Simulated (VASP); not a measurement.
# Tm2I3 (Pm-3m) in VASP: a series of runs

The runs below take Tm2I3 through single point, relaxation of cell and atoms, with PBE.

Everything below comes from runs of VASP 6.6.1. Logs are shortened: lines on timing, memory, paths and dates and some standing lists are left out, and cuts for length are marked.

## (1) The cell of the first run

It takes space group Pm-3m (No. 221, cubic). The conventional cell has a = 5.697 Å, b = 5.697 Å, c = 5.697 Å, α = 90.00°, β = 90.00°, γ = 90.00°. Tm (site symmetry m-3m) has 12 I at 4.03 Å and 8 Tm at 4.93 Å within 5.3 Å. Within 3.8 Å of Tm (site symmetry m-3m) lie 6 I at 2.85 Å. I (site symmetry 4/mmm) has 2 Tm at 2.85 Å within 3.8 Å.

The cell was generated, and may not be a known phase.

## (2) Single point, PBE

INCAR

```
SYSTEM = Tm2I3
PREC     = Accurate       ! precision mode
ENCUT    = 500            ! plane-wave cutoff, eV
EDIFF    = 1E-6           ! SCF threshold, eV
ISMEAR   = 0              ! smearing method
SIGMA    = 0.1            ! smearing width, eV
LREAL    = .FALSE.        ! projectors in reciprocal space
LASPH    = .TRUE.         ! aspherical terms in the spheres
NELM     = 200            ! most SCF steps
ALGO     = Normal         ! electronic algorithm
ISIF     = 2              ! what is computed and relaxed
LWAVE    = .FALSE.        ! write WAVECAR
LCHARG   = .TRUE.         ! write CHGCAR
GGA      = PE             ! functional
LELF     = .TRUE.         ! ELF
LVHAR    = .TRUE.       
NBANDS   = 28             ! bands
GGA_COMPAT= .FALSE.      
LMAXMIX  = 6              ! l up to which the mixer works
```

KPOINTS

```
regular mesh
0
G
  4 4 4
  0 0 0
```

POSCAR

```
Tm2I3
1.0
    5.6968726300      0.0000000000      0.0000000000
    0.0000000000      5.6968726300      0.0000000000
    0.0000000000      0.0000000000      5.6968726300
Tm I
2 3
Direct
    0.5000000000      0.5000000000      0.5000000000
    0.0000000000      0.0000000000      0.0000000000
    0.5000000000      0.0000000000      0.0000000000
    0.0000000000      0.5000000000      0.0000000000
    0.0000000000      0.0000000000      0.5000000000
```

Potentials or basis: VASP PAW PBE potentials, release 64 (Tm_3, I), 4f in core.

Command:

```sh
$ cat potpaw_PBE.64/Tm_3/POTCAR potpaw_PBE.64/I/POTCAR > POTCAR
$ mpirun -np 1 vasp_std > vasp.out
```

OUTCAR:

```text
SYSTEM = Tm2I3
   PREC = Accurate
   ENCUT = 500
   EDIFF = 1E-6
   ISMEAR = 0
   LREAL = .FALSE.
   LASPH = .TRUE.
   NELM = 200
   ISIF = 2
   GGA = PE

 ion  position               nearest neighbor table
   1  0.500  0.500  0.500-
   2  0.000  0.000  0.000-   3 2.85   4 2.85   5 2.85   5 2.85   4 2.85   3 2.85
   3  0.500  0.000  0.000-   2 2.85   2 2.85
   4  0.000  0.500  0.000-   2 2.85   2 2.85
   5  0.000  0.000  0.500-   2 2.85   2 2.85

  LATTYP: Found a simple cubic cell.
 ALAT       =     5.6968726300

  Lattice vectors:

 A1 = (   5.6968726300,   0.0000000000,   0.0000000000)
 A2 = (   0.0000000000,   5.6968726300,   0.0000000000)
 A3 = (   0.0000000000,   0.0000000000,   5.6968726300)

Analysis of symmetry for initial positions (statically):
=====================================================================
 Subroutine PRICEL returns:
 Original cell was already a primitive cell.

 Routine SETGRP: Setting up the symmetry group for a
 simple cubic supercell.

 Subroutine GETGRP returns: Found 48 space group operations
 (whereof 48 operations were pure point group operations)
 out of a pool of 48 trial point group operations.

The static configuration has the point symmetry O_h .

Analysis of symmetry for dynamics (positions and initial velocities):
=====================================================================
 Subroutine PRICEL returns:
 Original cell was already a primitive cell.

 Routine SETGRP: Setting up the symmetry group for a
 simple cubic supercell.

 Subroutine GETGRP returns: Found 48 space group operations
 (whereof 48 operations were pure point group operations)
 out of a pool of 48 trial point group operations.

The dynamic configuration has the point symmetry O_h .

 Subroutine INISYM returns: Found 48 space group operations
 (whereof 48 operations are pure point group operations),
 and found     1 'primitive' translations

----------------------------------------------------------------------------------------

                                     Primitive cell

  volume of cell :     184.8883

  direct lattice vectors                    reciprocal lattice vectors
     5.696872630  0.000000000  0.000000000     0.175534906  0.000000000  0.000000000
     0.000000000  5.696872630  0.000000000     0.000000000  0.175534906  0.000000000
     0.000000000  0.000000000  5.696872630     0.000000000  0.000000000  0.175534906
[... 75 lines left out ...]
   EDIFF  = 0.1E-05   stopping-criterion for ELM
   LREAL  =      F    real-space projection
   EDIFFG = 0.1E-04   stopping-criterion for IOM
   NSW    =      0    number of steps for IOM
   IBRION =     -1    ionic relax: 0-MD 1-quasi-New 2-CG
   NFREE  =      0    steps in history (QN), initial steepest desc. (CG)
   ISIF   =      2    stress and relaxation
   ISYM   =      2    0-nonsym 1-usesym 2-fastsym
   POTIM  = 0.5000    time-step for ionic-motion
   TEBEG  =    0.0;   TEEND  =   0.0 temperature during run
   PSTRESS=    0.0 pullay stress
   NELECT =      39.0000    total number of electrons
   NUPDOWN=      -1.0000    fix difference up-down
   EMIN   =  10.00;   EMAX   =-10.00  energy-range for DOS
   EFERMI =   0.00;   METHOD = LEGACY
   ISMEAR =     0;   SIGMA  =   0.10  broadening in eV -4-tet -1-fermi 0-gaus
   EFERMI_NEDOS =   21; number of points for ismear=-14 and -15
   IALGO  =     38    algorithm
   IMIX   =      4    mixing-type and parameters
     AMIX     =   0.40;   BMIX     =  1.00
     AMIX_MAG =   1.60;   BMIX_MAG =  1.00
  volume/ion in A,a.u.               =      36.98       249.54
  Fermi-wavevector in a.u.,A,eV,Ry     =   0.974525  1.841586 12.921451  0.949700
  Thomas-Fermi vector in A             =   2.104992
   LORBIT       =      0    0 simple, 1 ext, 2 COOP (PROOUT), +10 PAW based schemes
   GGA     = PE    functional components
   LHFCALC =     F    Hartree Fock is set to
   AEXX    =    0.0000 exact exchange contribution
   IVDW    =     0    specifies the selected vdW correction
   LEPSILON=     F    determine dielectric tensor
   LRPA    =     F    only Hartree local field effects (RPA)
 non-spin polarized calculation
 Gauss-broadening in eV      SIGMA  =   0.10
  energy-cutoff  :      500.00
  volume of cell :      184.89
 maximum number of plane-waves:      4713
 NGX is ok and might be reduce to    42
   NGX = 21   NGY = 21   NGZ = 21

 number of electron      39.0000013 magnetization

 Free energy of the ion-electron system (eV)
  ---------------------------------------------------
  ext. energy  EPLUGINS =         0.00000000
  ---------------------------------------------------
  free energy    TOTEN  =       -15.16968750 eV

  energy without entropy =      -15.13404642  energy(sigma->0) =      -15.15186696

 E-fermi :   5.2537     XC(G=0):  -8.7572

 val. band max:        5.2295660584   @ k =   0.2500   0.2500   0.0000
 cond. band min:       5.2643407927   @ k =   0.2500   0.2500   0.0000
 fundamental gap:      0.0347747343
 Fermi energy:         5.2536715345

 k-point     1 :       0.0000    0.0000    0.0000
  band No.  band energies     occupation
      1     -22.9741      2.00000
      2     -22.9741      2.00000
      3     -22.9741      2.00000
      4     -21.8464      2.00000
      5     -21.8464      2.00000
      6     -21.8464      2.00000
[... 299 lines left out ...]
     27       7.1606      0.00000
     28       8.9571      0.00000

------------------------ aborting loop because EDIFF is reached ----------------------------------------

  FORCE on cell =-STRESS in cart. coord.  units (eV):
  Direction    XX          YY          ZZ          XY          YZ          ZX
  --------------------------------------------------------------------------------------
  -------------------------------------------------------------------------------------
  Total        4.6218883      4.6218883      4.6218883     -0.0000000     -0.0000000      0.0000000
  in kB       40.0516578     40.0516578     40.0516578     -0.0000000     -0.0000000      0.0000000
  external PRESSURE =      40.0516578 kB  Pullay stress =       0.0000000 kB

 VOLUME and BASIS-vectors are now :
 -----------------------------------------------------------------------------
  energy-cutoff  :      500.00
  volume of cell :      184.89
      direct lattice vectors                 reciprocal lattice vectors
     5.696872630  0.000000000  0.000000000     0.175534906  0.000000000  0.000000000
     0.000000000  5.696872630  0.000000000     0.000000000  0.175534906  0.000000000
     0.000000000  0.000000000  5.696872630     0.000000000  0.000000000  0.175534906

 POSITION                                       TOTAL-FORCE (eV/Angst)
 -----------------------------------------------------------------------------------
      2.84844      2.84844      2.84844         0.000000      0.000000      0.000000
      0.00000      0.00000      0.00000         0.000000      0.000000      0.000000
      2.84844      0.00000      0.00000         0.000000      0.000000      0.000000
      0.00000      2.84844      0.00000         0.000000      0.000000      0.000000
      0.00000      0.00000      2.84844         0.000000      0.000000      0.000000
 -----------------------------------------------------------------------------------
    total drift:                                0.000000      0.000000     -0.000000

  FREE ENERGIE OF THE ION-ELECTRON SYSTEM (eV)
  ---------------------------------------------------
  free  energy   TOTEN  =       -15.1696875041 eV

  energy  without entropy=      -15.1340464238  energy(sigma->0) =      -15.15186696
```

OSZICAR:

```text
N       E                     dE             d eps       ncg     rms          rms(c)
DAV:   1     0.307676087350E+03    0.30768E+03   -0.14839E+04   576   0.116E+03
DAV:   2     0.355687577165E+02   -0.27211E+03   -0.26260E+03   616   0.385E+02
DAV:   3    -0.123894718120E+02   -0.47958E+02   -0.46351E+02   856   0.101E+02
DAV:   4    -0.155995732906E+02   -0.32101E+01   -0.31736E+01   888   0.291E+01
DAV:   5    -0.156814708938E+02   -0.81898E-01   -0.81187E-01   888   0.434E+00    0.249E+01
DAV:   6    -0.151948604294E+02    0.48661E+00   -0.14952E+00   844   0.391E+00    0.145E+01
DAV:   7    -0.151709258534E+02    0.23935E-01   -0.28671E-01   852   0.306E+00    0.470E+00
DAV:   8    -0.151716436712E+02   -0.71782E-03   -0.30929E-02   800   0.844E-01    0.441E-01
DAV:   9    -0.151696598032E+02    0.19839E-02   -0.12415E-02   856   0.552E-01    0.219E-01
DAV:  10    -0.151696894209E+02   -0.29618E-04   -0.75467E-04   784   0.145E-01    0.943E-02
DAV:  11    -0.151696823206E+02    0.71003E-05   -0.10612E-04   896   0.505E-02    0.361E-02
DAV:  12    -0.151696875486E+02   -0.52280E-05   -0.12339E-05   728   0.203E-02    0.750E-03
DAV:  13    -0.151696875041E+02    0.44511E-07   -0.12355E-06   568   0.735E-03
   1 F= -.15169688E+02 E0= -.15151867E+02  d E =-.356411E-01
```

Run time: 33 s. Hardware: 1 thread of Intel Xeon 6975P-C (Granite Rapids), shared host; peak memory 0.26 GiB.

What came out:

```
Free energy            : -15.1697 eV
Pressure               : 4.0 GPa
Band gap on the k mesh : zero (an odd number of electrons rules out a gap without spin polarisation)
```

Levels at points of the mesh, in eV from the Fermi level:
```
           k point  band 16  band 17  band 18  band 19  band 20  band 21  band 22  band 23
(0.00, 0.00, 0.00)    -3.53    -3.53    -3.53    -2.05    -0.82    -0.82    -0.82    -0.18
(0.50, 0.00, 0.00)    -4.43    -3.74    -3.74    -0.46    -0.21     0.32     0.77     0.82
(0.50, 0.50, 0.00)    -4.67    -4.67    -3.13    -0.56     0.51     0.57     1.09     1.12
(0.50, 0.50, 0.50)    -3.07    -3.07    -3.07    -1.89     0.28     0.28     0.28     0.81
```

Caveat: the cell stands under pressure; spin-orbit coupling is left out, which moves the levels of the heavy elements; the 4f electrons are frozen in the core, so they carry no moment and show no levels; an odd number of electrons without spin polarisation forces a metal; a magnetic or distorted state may lie lower; the run has no spin polarisation. Spin polarisation is off, so any magnetic state and its effect on volume and gap are missing.

(Part 1 of 3 ends here.)

The gap in the log of VASP goes by the Fermi energy; the results here count the filled bands.